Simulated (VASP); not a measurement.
Input of a VASP 6.6.1 run:

INCAR

```
PREC = Accurate
ENCUT = 400
EDIFF = 1E-6
ISMEAR = 0
SIGMA = 0.03
LREAL = False
LASPH = True
NELM = 120
ALGO = Normal
ISIF = 2
LWAVE = False
LCHARG = False
LDIPOL = True
IDIPOL = 3
DIPOL = 0.5 0.5 0.287
GGA = PS
IVDW = 13
NBANDS = 18
GGA_COMPAT = False
NELMDL = -8
```

Contents of KPOINTS:

```
Automatic mesh
0
Gamma
  10 8 1
```

POSCAR

```
P
1.0
    3.2841012763      0.0000000000      0.0000000000
    0.0000000000      4.3259528825      0.0000000000
    0.0000000000      0.0000000000     27.9999999997
P
4
Direct
    0.0000000000      0.0786215862      0.2495305821
    0.5000000000      0.4213784138      0.2495305821
    0.5000000000      0.5786215862      0.3254694179
    0.0000000000      0.9213784138      0.3254694179
```

Potentials or basis: VASP PAW PBE potentials, release 64 (P).

Run with:

```sh
$ cat potpaw_PBE.64/P/POTCAR > POTCAR
$ mpirun -np 1 vasp_std > vasp.out
```

Q: Estimate the band gap on the k mesh.

A: 0.58 eV.

Q: What does it give for the dispersion energy per atom?

A: -0.139 eV.

Q: What does it give for the largest force?

A: 0.025 eV/Å.

Forces on the atoms (eV/Å):
```
P    0.000  0.016  0.019
P    0.000 -0.016  0.019
P    0.000  0.016 -0.019
P    0.000 -0.016 -0.019
```

Caveat: the PAW data sets were made with another functional, which shifts forces and pressure a little.

The PBEsol+D4 single point behind this (4 atoms in its input) needed 4.2 min (wall time) on one MPI rank of Intel Xeon (Emerald Rapids). The host was shared, so the time is rough.
